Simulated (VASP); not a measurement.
# MoSeS in VASP: single point with PBEsol+D3(BJ)

Aim: the single point of MoSeS with PBEsol+D3(BJ).

Program: VASP 6.6.1. These are calculated values, not measurements. Logs are shortened: lines on timing, memory, paths and dates and some standing lists are left out, and cuts for length are marked.

### Step 1. The cell of the first run

The cell holds a slab with vacuum, 3 atoms: a = 3.274 Å, b = 3.274 Å, c = 24.520 Å, α = 90.00°, β = 90.00°, γ = 120.00°.

### Step 2. Single point, PBEsol+D3(BJ)

Contents of INCAR:

```
SYSTEM = MoSeS
PREC = Accurate ; ENCUT = 400
EDIFF = 1E-6 ; ISMEAR = 0
SIGMA = 0.04 ; LREAL = .False.
LASPH = .True. ; NELM = 120
ALGO = Normal ; ISIF = 2
LWAVE = .False. ; LCHARG = .True.
LDIPOL = .True. ; IDIPOL = 3
DIPOL = 0.5 0.5 0.618 ; GGA = PS
IVDW = 12 ; LELF = .True.
LVHAR = .True. ; LVACPOTAV = .True.
NBANDS = 20 ; GGA_COMPAT = .False.
NELMDL = -8
```

Contents of KPOINTS:

```
regular mesh
0
Gamma
  12 12 1
  0 0 0
```

Contents of POSCAR:

```
MoSeS
1.0
    3.2742289422      0.0000000000      0.0000000000
   -1.6371144711      2.8355654418      0.0000000000
    0.0000000000      0.0000000000     24.5200000000
S Mo Se
1 1 1
Direct
    0.3333333333      0.6666666667      0.5546519587
    0.6666666667      0.3333333333      0.6155397676
    0.3333333333      0.6666666667      0.6835385972
```

Potentials or basis: VASP PAW PBE potentials, release 64 (S, Mo_sv, Se).

The run is started by

```
$ cat potpaw_PBE.64/S/POTCAR potpaw_PBE.64/Mo_sv/POTCAR potpaw_PBE.64/Se/POTCAR > POTCAR
$ mpirun -np 1 vasp_std > vasp.out
```

OUTCAR:

```text
SYSTEM = MoSeS
   PREC = Accurate
   ENCUT = 400
   EDIFF = 1E-6
   ISMEAR = 0
   LREAL = .False.
   LASPH = .True.
   NELM = 120
   ISIF = 2
   GGA = PS
   IVDW = 12
   NELMDL = -8
 IVDW          = 12

 ion  position               nearest neighbor table
   1  0.333  0.667  0.555-   2 2.41   2 2.41   2 2.41
   2  0.667  0.333  0.616-   1 2.41   1 2.41   1 2.41   3 2.52   3 2.52   3 2.52
   3  0.333  0.667  0.684-   2 2.52   2 2.52   2 2.52

  LATTYP: Found a hexagonal cell.
 ALAT       =     3.2742289422
 C/A-ratio  =     7.4887860418

  Lattice vectors:

 A1 = (   3.2742289422,   0.0000000000,   0.0000000000)
 A2 = (  -1.6371144711,   2.8355654418,   0.0000000000)
 A3 = (   0.0000000000,   0.0000000000,  24.5200000000)

Analysis of symmetry for initial positions (statically):
=====================================================================
 Subroutine PRICEL returns:
 Original cell was already a primitive cell.

 Routine SETGRP: Setting up the symmetry group for a
 hexagonal supercell.

 Subroutine GETGRP returns: Found  6 space group operations
 (whereof  6 operations were pure point group operations)
 out of a pool of 24 trial point group operations.

The static configuration has the point symmetry C_3v.

Analysis of symmetry for dynamics (positions and initial velocities):
=====================================================================
 Subroutine PRICEL returns:
 Original cell was already a primitive cell.

 Routine SETGRP: Setting up the symmetry group for a
 hexagonal supercell.

 Subroutine GETGRP returns: Found  6 space group operations
 (whereof  6 operations were pure point group operations)
 out of a pool of 24 trial point group operations.

The dynamic configuration has the point symmetry C_3v.

 Subroutine INISYM returns: Found  6 space group operations
 (whereof  6 operations are pure point group operations),
 and found     1 'primitive' translations

----------------------------------------------------------------------------------------

                                     Primitive cell

  volume of cell :     227.6508

  direct lattice vectors                    reciprocal lattice vectors
     3.274228942  0.000000000  0.000000000     0.305415418  0.176331674  0.000000000
    -1.637114471  2.835565442  0.000000000     0.000000000  0.352663347  0.000000000
     0.000000000  0.000000000 24.520000000     0.000000000  0.000000000  0.040783034

  length of vectors
     3.274228942  3.274228942 24.520000000     0.352663347  0.352663347  0.040783034

  position of ions in fractional coordinates (direct lattice)
     0.333333333  0.666666667  0.554651959
     0.666666667  0.333333333  0.615539768
     0.333333333  0.666666667  0.683538597

  ion indices of the primitive-cell ions
   primitive index   ion index
                 1           1
                 2           2
                 3           3

----------------------------------------------------------------------------------------

 KPOINTS: regular mesh

Automatic generation of k-mesh.
 Grid dimensions read from file:
 generate k-points for:   12   12    1

 Generating k-lattice:

  Cartesian coordinates                     Fractional coordinates (reciprocal lattice)
     0.025451285  0.014694306  0.000000000     0.083333333  0.000000000  0.000000000
     0.000000000  0.029388612  0.000000000     0.000000000  0.083333333  0.000000000
     0.000000000  0.000000000  0.040783034     0.000000000  0.000000000  1.000000000

  Length of vectors
     0.029388612  0.029388612  0.040783034

  Shift w.r.t. Gamma in fractional coordinates (k-lattice)
     0.000000000  0.000000000  0.000000000

 Subroutine IBZKPT returns following result:
 ===========================================

 Found     19 irreducible k-points:

 Following reciprocal coordinates:
            Coordinates               Weight
  0.000000  0.000000  0.000000      1.000000
  0.083333 -0.000000  0.000000      6.000000
  0.166667 -0.000000  0.000000      6.000000
  0.250000  0.000000  0.000000      6.000000
  0.333333 -0.000000  0.000000      6.000000
  0.416667  0.000000  0.000000      6.000000
[... 11 lines left out ...]
  0.333333  0.250000  0.000000     12.000000
  0.333333  0.333333  0.000000      2.000000
   k-points           NKPTS =     19   k-points in BZ     NKDIM =     19   number of bands    NBANDS=     20
   number of dos      NEDOS =    301   number of ions     NIONS =      3
   total plane-waves  NPLWV =  92160
   dimension x,y,z NGX =    24 NGY =   24 NGZ =  160
   dimension x,y,z NGXF=    48 NGYF=   48 NGZF=  320
   ions per type =               1   1   1
   NGX,Y,Z   is equivalent  to a cutoff of  12.19, 12.19, 10.85 a.u.
   NGXF,Y,Z  is equivalent  to a cutoff of  24.37, 24.37, 21.70 a.u.
 SYSTEM =  MoSeS
   PREC   = accura    normal or accurate (medium, high low for compatibility)
   ISTART =      0    job   : 0-new  1-cont  2-samecut
   ICHARG =      2    charge: 1-file 2-atom 10-const
   ISPIN  =      1    spin polarized calculation?
   LNONCOLLINEAR =      F non collinear calculations
   LSORBIT =      F    spin-orbit coupling
   LASPH  =      T    aspherical Exc in radial PAW
   ENCUT  =  400.0 eV  29.40 Ry    5.42 a.u.   5.34  5.34 39.99*2*pi/ulx,y,z
   NELM   =    120;   NELMIN=  2; NELMDL= -8     # of ELM steps
   EDIFF  = 0.1E-05   stopping-criterion for ELM
   LREAL  =      F    real-space projection
   EDIFFG = 0.1E-04   stopping-criterion for IOM
   NSW    =      0    number of steps for IOM
   IBRION =     -1    ionic relax: 0-MD 1-quasi-New 2-CG
   NFREE  =      0    steps in history (QN), initial steepest desc. (CG)
   ISIF   =      2    stress and relaxation
   ISYM   =      2    0-nonsym 1-usesym 2-fastsym
   POTIM  = 0.5000    time-step for ionic-motion
   TEBEG  =    0.0;   TEEND  =   0.0 temperature during run
   PSTRESS=    0.0 pullay stress
   NELECT =      26.0000    total number of electrons
   NUPDOWN=      -1.0000    fix difference up-down
   EMIN   =  10.00;   EMAX   =-10.00  energy-range for DOS
   EFERMI =   0.00;   METHOD = LEGACY
   ISMEAR =     0;   SIGMA  =   0.04  broadening in eV -4-tet -1-fermi 0-gaus
   EFERMI_NEDOS =   21; number of points for ismear=-14 and -15
   IALGO  =     38    algorithm
   IMIX   =      4    mixing-type and parameters
     AMIX     =   0.40;   BMIX     =  1.00
     AMIX_MAG =   1.60;   BMIX_MAG =  1.00
  volume/ion in A,a.u.               =      75.88       512.09
  Fermi-wavevector in a.u.,A,eV,Ry     =   0.794285  1.500981  8.583756  0.630888
  Thomas-Fermi vector in A             =   1.900387
   LORBIT       =      0    0 simple, 1 ext, 2 COOP (PROOUT), +10 PAW based schemes
   GGA     = PS    functional components
   LHFCALC =     F    Hartree Fock is set to
   AEXX    =    0.0000 exact exchange contribution
   IVDW    =    12    specifies the selected vdW correction
   LEPSILON=     F    determine dielectric tensor
   LRPA    =     F    only Hartree local field effects (RPA)
 non-spin polarized calculation
 Gauss-broadening in eV      SIGMA  =   0.04
  energy-cutoff  :      400.00
  volume of cell :      227.65
 maximum number of plane-waves:      4219
 NGX is ok and might be reduce to    24
   NGX = 11   NGY = 11   NGZ = 79

 dipolmoment           0.000000      0.000000      0.000016 electrons x Angstroem

 number of electron      26.0000002 magnetization

 dipolmoment           0.000000      0.000000     -0.035288 electrons x Angstroem

 Free energy of the ion-electron system (eV)
  ---------------------------------------------------
  ext. energy  EPLUGINS =         0.00000000
  ---------------------------------------------------
  free energy    TOTEN  =       -22.43963481 eV

  energy without entropy =      -22.43963481  energy(sigma->0) =      -22.43963481

 E-fermi :  -2.3337     XC(G=0):  -3.1545

 val. band max:       -2.5551159515   @ k =   0.0000   0.0000   0.0000
 cond. band min:      -1.3191168682   @ k =   0.3333   0.3333   0.0000
 fundamental gap:      1.2359990833
 Fermi energy:        -2.3337331027

 k-point     1 :       0.0000    0.0000    0.0000
  band No.  band energies     occupation
      1     -63.4526      2.00000
      2     -37.6258      2.00000
      3     -37.4659      2.00000
      4     -37.4659      2.00000
      5     -16.9177      2.00000
      6     -15.5206      2.00000
[... 12 lines left out ...]
     19       2.8982      0.00000
     20       3.0495      0.00000

 k-point     2 :       0.0833   -0.0000    0.0000
  band No.  band energies     occupation
      1     -63.4508      2.00000
      2     -37.6217      2.00000
      3     -37.4855      2.00000
      4     -37.4703      2.00000
      5     -16.8221      2.00000
      6     -15.4770      2.00000
[... 12 lines left out ...]
     19       3.1303      0.00000
     20       3.1893      0.00000

 k-point     3 :       0.1667   -0.0000    0.0000
  band No.  band energies     occupation
      1     -63.4460      2.00000
      2     -37.6109      2.00000
      3     -37.5388      2.00000
      4     -37.4825      2.00000
      5     -16.5497      2.00000
      6     -15.3535      2.00000
[... 12 lines left out ...]
     19       3.5340      0.00000
     20       3.6012      0.00000

 k-point     4 :       0.2500    0.0000    0.0000
  band No.  band energies     occupation
      1     -63.4394      2.00000
      2     -37.6109      2.00000
      3     -37.5962      2.00000
      4     -37.4991      2.00000
      5     -16.1449      2.00000
      6     -15.1727      2.00000
[... 12 lines left out ...]
     19       4.0911      0.00000
     20       4.2265      0.00000

 k-point     5 :       0.3333   -0.0000    0.0000
  band No.  band energies     occupation
      1     -63.4328      2.00000
      2     -37.6820      2.00000
      3     -37.5814      2.00000
      4     -37.5158      2.00000
      5     -15.6892      2.00000
      6     -14.9746      2.00000
[... 12 lines left out ...]
     19       4.6545      0.00000
     20       4.8409      0.00000

 k-point     6 :       0.4167    0.0000    0.0000
  band No.  band energies     occupation
      1     -63.4279      2.00000
      2     -37.7338      2.00000
      3     -37.5705      2.00000
      4     -37.5279      2.00000
      5     -15.3102      2.00000
      6     -14.8146      2.00000
[... 12 lines left out ...]
     19       4.7973      0.00000
     20       4.9700      0.00000

 k-point     7 :       0.5000    0.0000    0.0000
  band No.  band energies     occupation
      1     -63.4262      2.00000
      2     -37.7526      2.00000
      3     -37.5665      2.00000
      4     -37.5324      2.00000
      5     -15.1592      2.00000
      6     -14.7514      2.00000
[... 12 lines left out ...]
     19       4.9768      0.00000
     20       5.1948      0.00000
[... 162 lines left out ...]
 k-point    15 :       0.3333    0.1667    0.0000
  band No.  band energies     occupation
      1     -63.4262      2.00000
      2     -37.7169      2.00000
      3     -37.5690      2.00000
      4     -37.5665      2.00000
      5     -15.1793      2.00000
      6     -14.7423      2.00000
[... 12 lines left out ...]
     19       5.3935      0.00000
     20       5.9002      0.00000

 k-point    16 :       0.4167    0.1667    0.0000
  band No.  band energies     occupation
      1     -63.4246      2.00000
      2     -37.7294      2.00000
      3     -37.5767      2.00000
      4     -37.5631      2.00000
      5     -15.0475      2.00000
      6     -14.6835      2.00000
[... 12 lines left out ...]
     19       5.9108      0.00000
     20       6.2734      0.00000

 k-point    17 :       0.2500    0.2500    0.0000
  band No.  band energies     occupation
      1     -63.4262      2.00000
      2     -37.7000      2.00000
      3     -37.5861      2.00000
      4     -37.5665      2.00000
      5     -15.1859      2.00000
      6     -14.7392      2.00000
[... 12 lines left out ...]
     19       5.3030      0.00000
     20       5.7192      0.00000

 k-point    18 :       0.3333    0.2500    0.0000
  band No.  band energies     occupation
      1     -63.4237      2.00000
      2     -37.7039      2.00000
      3     -37.6144      2.00000
      4     -37.5611      2.00000
      5     -14.9826      2.00000
      6     -14.6427      2.00000
[... 12 lines left out ...]
     19       5.1353      0.00000
     20       6.3167      0.00000

 k-point    19 :       0.3333    0.3333    0.0000
  band No.  band energies     occupation
      1     -63.4228      2.00000
      2     -37.6838      2.00000
      3     -37.6465      2.00000
      4     -37.5591      2.00000
      5     -14.9096      2.00000
      6     -14.6038      2.00000
[... 12 lines left out ...]
     19       4.5109      0.00000
     20       6.6982      0.00000

------------------------ aborting loop because EDIFF is reached ----------------------------------------

 Edisp (eV)   -0.76558

 E8    (eV) :    -0.5126

  FORCE on cell =-STRESS in cart. coord.  units (eV):
  Direction    XX          YY          ZZ          XY          YZ          ZX
  --------------------------------------------------------------------------------------
  -------------------------------------------------------------------------------------
  Total      -2.58257    -2.58257     0.14565     0.00000     0.00000     0.00000
  in kB     -18.17582   -18.17582     1.02506     0.00000     0.00000     0.00000
  external pressure =      -11.78 kB  Pullay stress =        0.00 kB

 VOLUME and BASIS-vectors are now :
 -----------------------------------------------------------------------------
  energy-cutoff  :      400.00
  volume of cell :      227.65
      direct lattice vectors                 reciprocal lattice vectors
     3.274228942  0.000000000  0.000000000     0.305415418  0.176331674  0.000000000
    -1.637114471  2.835565442  0.000000000     0.000000000  0.352663347  0.000000000
     0.000000000  0.000000000 24.520000000     0.000000000  0.000000000  0.040783034

 POSITION                                       TOTAL-FORCE (eV/Angst)
 -----------------------------------------------------------------------------------
     -0.00000      1.89038     13.60007        -0.000000     -0.000000     -0.091074
      1.63711      0.94519     15.09304         0.000000     -0.000000      0.015432
     -0.00000      1.89038     16.76037         0.000000      0.000000      0.075642
 -----------------------------------------------------------------------------------
    total drift:                               -0.000000      0.000000     -0.000060

  FREE ENERGIE OF THE ION-ELECTRON SYSTEM (eV)
  ---------------------------------------------------
  free  energy   TOTEN  =       -23.2052119879 eV

  energy  without entropy=      -23.2052119879  energy(sigma->0) =      -23.20521199

 vacuum level on the upper side and lower side of the slab         2.672         3.360
```

Wall time 80 s (1 thread of Intel Xeon Platinum 8375C at 2.90GHz (Ice Lake), shared host); peak memory 0.31 GiB.

What came out:

| Property | Result |
| --- | --- |
| Free energy | -23.2052 eV |
| Largest force | 0.091 eV/Å |
| Band gap on the k mesh | 1.24 eV (least direct gap 1.46 eV) |
| Dispersion energy per atom | -0.255 eV |

Forces on the atoms (eV/Å):
```
S    0.000  0.000 -0.091
Mo   0.000  0.000  0.015
Se   0.000  0.000  0.076
```

Levels at points of the mesh, in eV from the valence-band top:
| k point | band 10 | band 11 | band 12 | band 13 | band 14 | band 15 | band 16 | band 17 |
| --- | --- | --- | --- | --- | --- | --- | --- | --- |
| (0.00, 0.00, 0.00) | -1.89 | -1.52 | -1.52 | 0.00 | 2.62 | 2.62 | 3.01 | 3.01 |
| (0.50, 0.00, 0.00) | -3.25 | -1.89 | -1.06 | -0.77 | 1.82 | 2.27 | 3.55 | 4.11 |

Caveat: the PAW data sets were made with another functional, which shifts forces and pressure a little.
